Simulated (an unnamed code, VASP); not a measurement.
## One calculation of Zr, two programs

```
CELL_PARAMETERS angstrom
3.15308 0.00000 0.00000
-1.57654 2.73065 0.00000
0.00000 0.00000 10.19430
ATOMIC_POSITIONS crystal
Zr 0.00000 0.00000 0.00000
Zr 0.00000 0.00000 0.50000
Zr 0.33333 0.66667 0.25000
Zr 0.66667 0.33333 0.75000
```

Alike in both runs: task single point; functional revPBE; k mesh 13 × 13 × 4; occupations fermi-dirac, width 0.1 eV; no spin polarisation.

|  | VASP | unnamed code |
| --- | --- | --- |
| version | VASP 6.6.1 | unnamed code |
| potentials or method | VASP PAW PBE potentials, release 64 (Zr_sv) | plane waves (420 eV) with PAW, scalar-relativistic |
| plane-wave cutoff (eV) | 520 | 420 |
| valence electrons in the cell | 48 | 48 |

The unnamed code gave:

| Property | Result |
| --- | --- |
| pressure (GPa) | 8.4 |
| traceless stress, the component that is largest in VASP (GPa) | 0.40 |

**Question.** What did VASP give for the same quantities?

**Answer.** Pressure (GPa): 8.3; traceless stress, the component that is largest in VASP (GPa): 0.39.

VASP's potentials were made for PBE, not for revPBE. The functional is the same, so the differences come from potentials, cutoffs and numerics.
